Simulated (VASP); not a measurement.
## InSe2: single point with PBE

InSe2:

```
In Se
1.0
     3.92708   -0.05184    0.04150
    -0.05184    3.86016    0.01386
     0.10256    0.03425    9.69354
In Se
2 4
Direct
  0.02074 0.50400 0.70641
  0.50419 0.02990 0.28292
  0.99386 0.52093 0.37688
  0.48230 0.05481 0.62935
  0.97849 0.96352 0.00431
  0.49894 0.46468 0.98522
```

| Property | Result |
| --- | --- |
| Program | VASP 6.6.1 |
| Task | single point |
| Functional | PBE |
| Potentials or basis | VASP PAW PBE potentials, release 64 (In_d, Se) |
| Cutoff | 520 eV |
| k mesh | 4 × 4 × 1 |
| Occupations | gaussian, width 0.1 eV |
| Spin | no spin polarisation |

```
Pressure               : 0.0 GPa
Largest force          : 0.695 eV/Å
Band gap on the k mesh : zero (bands 25 and 26 overlap by 1.30 eV)
```

Forces on the atoms (eV/Å):
```
In  -0.360  0.460 -0.163
In  -0.039  0.072  0.418
Se   0.041  0.123 -0.407
Se   0.443 -0.535 -0.019
Se   0.313  0.021 -0.173
Se  -0.398 -0.141  0.345
```

Stress tensor (GPa, compression positive):
```
-0.62  0.84 -0.33
 0.84  1.03  0.57
-0.33  0.57 -0.52
```

Levels at points of the mesh, in eV from the Fermi level:
```
           k point  band 21  band 22  band 23  band 24  band 25  band 26  band 27  band 28  band 29  band 30
(0.00, 0.00, 0.00)    -1.62    -1.37    -1.11    -0.84     0.41     1.35     2.58     3.29     3.78     4.55
(0.50, 0.00, 0.00)    -1.73    -1.19    -0.80    -0.66    -0.51    -0.30     1.71     2.06     3.75     3.84
(0.00, 0.50, 0.00)    -1.74    -1.63    -1.02    -0.91    -0.69    -0.39     1.95     2.12     3.50     3.58
(0.50, 0.50, 0.00)    -2.98    -2.79    -1.29    -1.14    -0.68    -0.44     2.82     3.03     4.05     4.17
```

Wall time 26 s on 1 thread of Intel(R) Xeon(R) 6975P-C (Granite Rapids), on a shared host, peak memory 0.24 GiB.

Caveat: the k points lie up to 0.65 Å⁻¹ apart, too coarse for converged energies and pressures of a metal; spin-orbit coupling is left out, which moves the levels of the heavy elements.
